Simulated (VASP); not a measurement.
SnO2, 6 atoms in the cell. It takes space group P4_2/mnm (No. 136, tetragonal). Conventional cell: a = 4.635 Å, b = 4.635 Å, c = 3.238 Å, α = 90.00°, β = 90.00°, γ = 90.00°. Within 2.7 Å of Sn (site symmetry mmm) lie 6 O at 2.01 to 2.06 Å. Within 2.7 Å of O (site symmetry m2m) lie 3 Sn at 2.01 to 2.06 Å and 1 O at 2.54 Å.  This cell differs from its parent crystal: strain -0.040 along x and y, +0.000 along z.

| Property | Result |
| --- | --- |
| Program | VASP 6.6.1 |
| Task | single point |
| Functional | PBE |
| Potentials or basis | VASP PAW PBE potentials, release 64 (Sn_d, O) |
| Cutoff | 520 eV |
| k mesh | 6 × 6 × 8 |
| Occupations | gaussian, width 0.05 eV |
| Spin | no spin polarisation |
| Dipole correction | no |
| Further INCAR settings | ALGO = Normal; EDIFF = 1e-06; NBANDS = 35 |

Potentials or basis: VASP PAW PBE potentials, release 64 (Sn_d, O).

Command:

```sh
$ cat potpaw_PBE.64/Sn_d/POTCAR potpaw_PBE.64/O/POTCAR > POTCAR
$ mpirun -np 1 vasp_std > vasp.out
```

Hardware: 1 thread of Intel Xeon 8481C, on a shared host.

How long does it take, and how much memory?

Wall time 74 s on 1 thread of Intel Xeon 8481C (shared host), peak memory 0.23 GiB. Counts: scf iterations 13, k points 50.
